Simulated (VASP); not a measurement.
# Ga16As16O (a cell with a defect) in VASP: relaxation of the atoms with PBE

Aim: the relaxation of the atoms of Ga16As16O (a cell with a defect) with PBE.

All numbers are computed with VASP 6.6.1; they aren't measurements. Logs are shortened: lines on timing, memory, paths and dates and some standing lists are left out, and cuts for length are marked.

## 1. The cell of the first run

The cell holds a defect, 33 atoms: a = 9.812 Å, b = 9.812 Å, c = 9.812 Å, α = 109.47°, β = 109.47°, γ = 109.47°.

## 2. Relaxation of the atoms, PBE

Contents of INCAR:

```
ALGO     = Normal         # electronic algorithm
EDIFF    = 1E-7           # SCF threshold, eV
EDIFFG   = -0.02          # ionic threshold
ENCUT    = 520            # plane-wave cutoff, eV
GGA      = PE             # functional
GGA_COMPAT= F            
IBRION   = 2              # ionic algorithm
ISIF     = 2              # what is computed and relaxed
ISMEAR   = -1             # smearing method
LASPH    = T              # aspherical terms in the spheres
LCHARG   = F              # write CHGCAR
LREAL    = Auto         
LWAVE    = F              # write WAVECAR
NELECT   = 296.0        
NELM     = 120            # most SCF steps
NELMIN   = 4            
NSW      = 90             # ionic steps
PREC     = Accurate       # precision mode
SIGMA    = 0.01           # smearing width, eV
```

Contents of KPOINTS:

```
k-points
0
Gamma
  1 1 1
```

Contents of POSCAR:

```
Ga16As16O
1.0
   -5.6649742000      5.6649742000     -5.6649742000
    5.6649742000      5.6649742000      5.6649742000
    5.6649742000     -5.6649742000     -5.6649742000
Ga As O
16 16 1
Direct
    0.0000000000      0.0000000000      0.0000000000
    0.0000000000      0.2500000000      0.7500000000
    0.0000000000      0.5000000000      0.5000000000
    0.0000000000      0.7500000000      0.2500000000
    0.2500000000      0.0000000000      0.7500000000
    0.2500000000      0.2500000000      0.5000000000
    0.2500000000      0.5000000000      0.2500000000
    0.2500000000      0.7500000000      0.0000000000
    0.5000000000      0.0000000000      0.5000000000
    0.5000000000      0.2500000000      0.2500000000
    0.5000000000      0.5000000000      0.0000000000
    0.5000000000      0.7500000000      0.7500000000
    0.7500000000      0.0000000000      0.2500000000
    0.7500000000      0.2500000000      0.0000000000
    0.7500000000      0.5000000000      0.7500000000
    0.7500000000      0.7500000000      0.5000000000
    0.0000000000      0.0000000000      0.7500000000
    0.0000000000      0.2500000000      0.5000000000
    0.0000000000      0.5000000000      0.2500000000
    0.0000000000      0.7500000000      0.0000000000
    0.2500000000      0.0000000000      0.5000000000
    0.2500000000      0.2500000000      0.2500000000
    0.2500000000      0.5000000000      0.0000000000
    0.2500000000      0.7500000000      0.7500000000
    0.5000000000      0.0000000000      0.2500000000
    0.5000000000      0.2500000000      0.0000000000
    0.5000000000      0.5000000000      0.7500000000
    0.5000000000      0.7500000000      0.5000000000
    0.7500000000      0.0000000000      0.0000000000
    0.7500000000      0.2500000000      0.7500000000
    0.7500000000      0.5000000000      0.5000000000
    0.7500000000      0.7500000000      0.2500000000
    0.5000000000      0.7500000000      0.0000000000
```

Potentials or basis: VASP PAW PBE potentials, release 64 (Ga_d, As, O).

Command:

```sh
$ cat potpaw_PBE.64/Ga_d/POTCAR potpaw_PBE.64/As/POTCAR potpaw_PBE.64/O/POTCAR > POTCAR
$ mpirun -np 1 vasp_gam > vasp.out
```

OUTCAR:

```text
EDIFF = 1E-7
   EDIFFG = -0.02
   ENCUT = 520
   GGA = PE
   IBRION = 2
   ISIF = 2
   ISMEAR = -1
   LASPH = T
   LREAL = Auto
   NELECT = 296.0
   NELM = 120
   NELMIN = 4
   NSW = 90
   PREC = Accurate

 ion  position               nearest neighbor table
   1  0.000  0.000  0.000-  17 2.45  20 2.45  22 2.45  29 2.45
   2  0.000  0.250  0.750-  17 2.45  18 2.45  23 2.45  30 2.45
   3  0.000  0.500  0.500-  18 2.45  19 2.45  24 2.45  31 2.45
   4  0.000  0.750  0.250-  19 2.45  20 2.45  21 2.45  32 2.45
   5  0.250  0.000  0.750-  17 2.45  21 2.45  24 2.45  26 2.45
   6  0.250  0.250  0.500-  18 2.45  21 2.45  22 2.45  27 2.45
[... 24 lines left out ...]
  31  0.750  0.500  0.500-   3 2.45  10 2.45  15 2.45  16 2.45
  32  0.750  0.750  0.250-   4 2.45  11 2.45  13 2.45  16 2.45
  33  0.500  0.750  0.000-

  LATTYP: Found a body centered cubic cell.
 ALAT       =    11.3299484000

  Lattice vectors:

 A1 = (  -5.6649742000,   5.6649742000,  -5.6649742000)
 A2 = (   5.6649742000,   5.6649742000,   5.6649742000)
 A3 = (   5.6649742000,  -5.6649742000,  -5.6649742000)

Analysis of symmetry for initial positions (statically):
=====================================================================
 Subroutine PRICEL returns:
 Original cell was already a primitive cell.

 Routine SETGRP: Setting up the symmetry group for a
 body centered cubic supercell.

 Subroutine GETGRP returns: Found 24 space group operations
 (whereof  2 operations were pure point group operations)
 out of a pool of 48 trial point group operations.

The static configuration has the point symmetry C_1h.
 The point group associated with its full space group is T_d .

Analysis of symmetry for dynamics (positions and initial velocities):
=====================================================================
 Subroutine PRICEL returns:
 Original cell was already a primitive cell.

 Routine SETGRP: Setting up the symmetry group for a
 body centered cubic supercell.

 Subroutine GETGRP returns: Found 24 space group operations
 (whereof  2 operations were pure point group operations)
 out of a pool of 48 trial point group operations.

The dynamic configuration has the point symmetry C_1h.
 The point group associated with its full space group is T_d .

 Subroutine INISYM returns: Found 24 space group operations
 (whereof  2 operations are pure point group operations),
 and found     1 'primitive' translations

----------------------------------------------------------------------------------------

                                     Primitive cell

  volume of cell :     727.1999

  direct lattice vectors                    reciprocal lattice vectors
    -5.664974200  5.664974200 -5.664974200     0.000000000  0.088261655 -0.088261655
     5.664974200  5.664974200  5.664974200     0.088261655  0.088261655  0.000000000
     5.664974200 -5.664974200 -5.664974200     0.088261655  0.000000000 -0.088261655

  length of vectors
     9.812023138  9.812023138  9.812023138     0.124820830  0.124820830  0.124820830

  position of ions in fractional coordinates (direct lattice)
     0.000000000  0.000000000  0.000000000
     0.000000000  0.250000000  0.750000000
     0.000000000  0.500000000  0.500000000
     0.000000000  0.750000000  0.250000000
     0.250000000  0.000000000  0.750000000
     0.250000000  0.250000000  0.500000000
[... 25 lines left out ...]
     0.750000000  0.750000000  0.250000000
     0.500000000  0.750000000  0.000000000

  ion indices of the primitive-cell ions
   primitive index   ion index
                 1           1
                 2           2
                 3           3
                 4           4
                 5           5
                 6           6
[... 25 lines left out ...]
                32          32
                33          33

----------------------------------------------------------------------------------------

 KPOINTS: k-points

Automatic generation of k-mesh.
 Grid dimensions read from file:
 generate k-points for:    1    1    1

 Generating k-lattice:

  Cartesian coordinates                     Fractional coordinates (reciprocal lattice)
     0.000000000  0.088261655 -0.088261655     1.000000000  0.000000000  0.000000000
     0.088261655  0.088261655  0.000000000     0.000000000  1.000000000  0.000000000
     0.088261655  0.000000000 -0.088261655     0.000000000  0.000000000  1.000000000

  Length of vectors
     0.124820830  0.124820830  0.124820830

  Shift w.r.t. Gamma in fractional coordinates (k-lattice)
     0.000000000  0.000000000  0.000000000

 Subroutine IBZKPT returns following result:
 ===========================================

 Found      1 irreducible k-points:

 Following reciprocal coordinates:
            Coordinates               Weight
  0.000000  0.000000  0.000000      1.000000
   k-points           NKPTS =      1   k-points in BZ     NKDIM =      1   number of bands    NBANDS=    177
   number of dos      NEDOS =    301   number of ions     NIONS =     33
   total plane-waves  NPLWV = 512000
   dimension x,y,z NGX =    80 NGY =   80 NGZ =   80
   dimension x,y,z NGXF=   160 NGYF=  160 NGZF=  160
   ions per type =              16  16   1
   NGX,Y,Z   is equivalent  to a cutoff of  13.55, 13.55, 13.55 a.u.
   NGXF,Y,Z  is equivalent  to a cutoff of  27.11, 27.11, 27.11 a.u.
 SYSTEM =  unknown system
   PREC   = accura    normal or accurate (medium, high low for compatibility)
   ISTART =      0    job   : 0-new  1-cont  2-samecut
   ICHARG =      2    charge: 1-file 2-atom 10-const
   ISPIN  =      1    spin polarized calculation?
   LNONCOLLINEAR =      F non collinear calculations
   LSORBIT =      F    spin-orbit coupling
   LASPH  =      T    aspherical Exc in radial PAW
   ENCUT  =  520.0 eV  38.22 Ry    6.18 a.u.  18.24 18.24 18.24*2*pi/ulx,y,z
   NELM   =    120;   NELMIN=  4; NELMDL= -5     # of ELM steps
   EDIFF  = 0.1E-06   stopping-criterion for ELM
   LREAL  =      T    real-space projection
   EDIFFG = -.2E-01   stopping-criterion for IOM
   NSW    =     90    number of steps for IOM
   IBRION =      2    ionic relax: 0-MD 1-quasi-New 2-CG
   NFREE  =      1    steps in history (QN), initial steepest desc. (CG)
   ISIF   =      2    stress and relaxation
   ISYM   =      2    0-nonsym 1-usesym 2-fastsym
   POTIM  = 0.5000    time-step for ionic-motion
   TEBEG  =    0.0;   TEEND  =   0.0 temperature during run
   PSTRESS=    0.0 pullay stress
   NELECT =     296.0000    total number of electrons
   NUPDOWN=      -1.0000    fix difference up-down
   EMIN   =  10.00;   EMAX   =-10.00  energy-range for DOS
   EFERMI =   0.00;   METHOD = LEGACY
   ISMEAR =    -1;   SIGMA  =   0.01  broadening in eV -4-tet -1-fermi 0-gaus
   EFERMI_NEDOS =   21; number of points for ismear=-14 and -15
   IALGO  =     38    algorithm
   IMIX   =      4    mixing-type and parameters
     AMIX     =   0.40;   BMIX     =  1.00
     AMIX_MAG =   1.60;   BMIX_MAG =  1.00
  volume/ion in A,a.u.               =      22.04       148.71
  Fermi-wavevector in a.u.,A,eV,Ry     =   1.213261  2.292730 20.027797  1.472002
  Thomas-Fermi vector in A             =   2.348718
   LORBIT       =      0    0 simple, 1 ext, 2 COOP (PROOUT), +10 PAW based schemes
   GGA     = PE    functional components
   LHFCALC =     F    Hartree Fock is set to
   AEXX    =    0.0000 exact exchange contribution
   IVDW    =     0    specifies the selected vdW correction
   LEPSILON=     F    determine dielectric tensor
   LRPA    =     F    only Hartree local field effects (RPA)
 conjugate gradient relaxation of ions
 non-spin polarized calculation
  energy-cutoff  :      520.00
  volume of cell :      727.20
 maximum number of plane-waves:      9739
 NGX is ok and might be reduce to    80
   NGX = 37   NGY = 37   NGZ = 37

--------------------------------------- Ionic step        1  -------------------------------------------

 number of electron     295.9999896 magnetization

 Free energy of the ion-electron system (eV)
  ---------------------------------------------------
  ext. energy  EPLUGINS =         0.00000000
  ---------------------------------------------------
  free energy    TOTEN  =      -122.77967365 eV

  energy without entropy =     -122.77963902  energy(sigma->0) =     -122.77965633

------------------------ aborting loop because EDIFF is reached ----------------------------------------

  FORCE on cell =-STRESS in cart. coord.  units (eV):
  Direction    XX          YY          ZZ          XY          YZ          ZX
  --------------------------------------------------------------------------------------
  -------------------------------------------------------------------------------------
  Total       34.2093979     34.2093979     34.2093979      0.0000000      0.0000000     -0.0000000
  in kB       75.3706417     75.3706417     75.3706417      0.0000000      0.0000000     -0.0000000
  external PRESSURE =      75.3706417 kB  Pullay stress =       0.0000000 kB
[... 182 lines left out ...]
  FREE ENERGIE OF THE ION-ELECTRON SYSTEM (eV)
  ---------------------------------------------------
  free  energy   TOTEN  =      -123.6508337103 eV

  energy  without entropy=     -123.6508337103  energy(sigma->0) =     -123.65083371

[... ionic steps 4 to 9 ...]

--------------------------------------- Ionic step       10  -------------------------------------------

 number of electron     295.9999982 magnetization

------------------------ aborting loop because EDIFF is reached ----------------------------------------

  FORCE on cell =-STRESS in cart. coord.  units (eV):
  Direction    XX          YY          ZZ          XY          YZ          ZX
  --------------------------------------------------------------------------------------
  -------------------------------------------------------------------------------------
  Total       36.7403685     36.7403685     36.7403685      0.0000000      0.0000000      0.0000000
  in kB       80.9469127     80.9469127     80.9469127      0.0000000      0.0000000      0.0000000
  external PRESSURE =      80.9469127 kB  Pullay stress =       0.0000000 kB
[... 119 lines left out ...]
  energy  without entropy=     -124.2886971843  energy(sigma->0) =     -124.28869718

--------------------------------------- Ionic step       12  -------------------------------------------

 number of electron     295.9999983 magnetization

 Free energy of the ion-electron system (eV)
  ---------------------------------------------------
  ext. energy  EPLUGINS =         0.00000000
  ---------------------------------------------------
  free energy    TOTEN  =      -124.28956103 eV

  energy without entropy =     -124.28956103  energy(sigma->0) =     -124.28956103

 E-fermi :   4.3119     XC(G=0):  -9.6547

 val. band max:        4.0616708628   @ k =   0.0000   0.0000   0.0000
 cond. band min:       4.5526528837   @ k =   0.0000   0.0000   0.0000
 fundamental gap:      0.4909820209
 Fermi energy:         4.3119162021

 k-point     1 :       0.0000    0.0000    0.0000
  band No.  band energies     occupation
      1     -14.3840      2.00000
      2     -11.0267      2.00000
      3     -11.0267      2.00000
      4     -11.0100      2.00000
      5     -11.0027      2.00000
      6     -11.0027      2.00000
[... 152 lines left out ...]
    159       6.6894      0.00000
    160       6.6894      0.00000
 [bands above 160 left out]

------------------------ aborting loop because EDIFF is reached ----------------------------------------

  FORCE on cell =-STRESS in cart. coord.  units (eV):
  Direction    XX          YY          ZZ          XY          YZ          ZX
  --------------------------------------------------------------------------------------
  -------------------------------------------------------------------------------------
  Total       36.8558105     36.8558105     36.8558105      0.0000000      0.0000000      0.0000000
  in kB       81.2012564     81.2012564     81.2012564      0.0000000      0.0000000      0.0000000
  external PRESSURE =      81.2012564 kB  Pullay stress =       0.0000000 kB
[... 48 lines left out ...]
  FREE ENERGIE OF THE ION-ELECTRON SYSTEM (eV)
  ---------------------------------------------------
  free  energy   TOTEN  =      -124.2895610342 eV

  energy  without entropy=     -124.2895610341  energy(sigma->0) =     -124.28956103

 reached required accuracy - stopping structural energy minimisation
```

It took 51 min on 1 thread of Intel Xeon 8259CL, shared host; peak memory 1.1 GiB.

What came out:

```
Free energy                  : -124.2896 eV
Energy gained by relaxing    : 45.8 meV/atom
Ionic steps                  : 12
Largest force after relaxing : 0.015 eV/Å
```

Forces on the atoms (eV/Å):
```
Ga  -0.007 -0.005 -0.007
Ga  -0.007  0.005  0.007
Ga  -0.007 -0.007 -0.005
Ga  -0.007  0.007  0.005
Ga   0.007  0.007 -0.005
Ga   0.005 -0.007  0.007
Ga   0.007  0.005 -0.007
Ga  -0.009  0.009 -0.009
Ga  -0.005 -0.007 -0.007
Ga  -0.005  0.007  0.007
Ga   0.009  0.009  0.009
Ga   0.009 -0.009 -0.009
Ga  -0.009 -0.009  0.009
Ga   0.007 -0.005  0.007
Ga   0.005  0.007 -0.007
Ga   0.007 -0.007  0.005
As   0.000  0.000  0.000
As  -0.002 -0.002  0.002
As   0.000  0.000  0.000
As  -0.002  0.002 -0.002
As   0.000  0.000  0.000
As   0.000  0.000  0.000
As   0.000  0.003  0.000
As   0.000  0.000 -0.003
As  -0.003  0.000  0.000
As   0.002  0.002  0.002
As   0.003  0.000  0.000
As   0.002 -0.002 -0.002
As   0.000 -0.003  0.000
As   0.000  0.000  0.000
As   0.000  0.000  0.000
As   0.000  0.000  0.003
O    0.000  0.000  0.000
```

Step by step:
| step | energy change (eV) | largest force (eV/Å) | pressure (GPa) |
| --- | --- | --- | --- |
| 1 | 0.0000 | 1.5603 | 7.54 |
| 2 | -0.4584 | 1.0651 | 7.63 |
| 3 | -0.8712 | 0.5099 | 8.10 |
| 4 | -0.8843 | 0.5495 | 8.24 |
| 5 | -1.1866 | 0.5385 | 8.34 |
| 6 | -1.3150 | 0.5218 | 8.49 |
| 7 | -1.4659 | 0.3763 | 8.30 |
| 8 | -1.4735 | 0.3281 | 8.27 |
| 9 | -1.5064 | 0.1048 | 8.05 |
| 10 | -1.5090 | 0.0584 | 8.09 |
| 11 | -1.5090 | 0.0622 | 8.09 |
| 12 | -1.5099 | 0.0148 | 8.12 |

Final structure:
```
CELL_PARAMETERS angstrom
-5.66497 5.66497 -5.66497
5.66497 5.66497 5.66497
5.66497 -5.66497 -5.66497
ATOMIC_POSITIONS crystal
Ga 0.00451 0.99751 0.00000
Ga 0.99549 0.24549 0.74300
Ga 0.99549 0.49300 0.49549
Ga 0.00451 0.75000 0.24751
Ga 0.25249 0.00700 0.75249
Ga 0.24300 0.24549 0.49549
Ga 0.25249 0.50249 0.25700
Ga 0.28751 0.75000 0.00000
Ga 0.50000 0.99751 0.50451
Ga 0.50000 0.25451 0.24751
Ga 0.50000 0.53751 0.00000
Ga 0.50000 0.75000 0.78751
Ga 0.71249 0.96249 0.21249
Ga 0.74751 0.25451 0.00000
Ga 0.75700 0.50249 0.75249
Ga 0.74751 0.75000 0.50451
As 0.00000 0.00000 0.75000
As 0.98740 0.23740 0.48740
As 0.00000 0.50000 0.25000
As 0.01260 0.75000 0.00000
As 0.25000 0.00000 0.50000
As 0.25000 0.25000 0.25000
As 0.23803 0.48803 0.00000
As 0.23803 0.75000 0.73803
As 0.50000 0.01197 0.26197
As 0.50000 0.26260 0.00000
As 0.50000 0.48803 0.73803
As 0.50000 0.75000 0.51260
As 0.76197 0.01197 0.00000
As 0.75000 0.25000 0.75000
As 0.75000 0.50000 0.50000
As 0.76197 0.75000 0.26197
O 0.50000 0.75000 0.00000
```

Caveat: the k points lie up to 0.78 Å⁻¹ apart; the cell carries a net charge on a neutralising background, which shifts energy and pressure; the cell is charged against a uniform background, so pressure and absolute levels hang on convention.
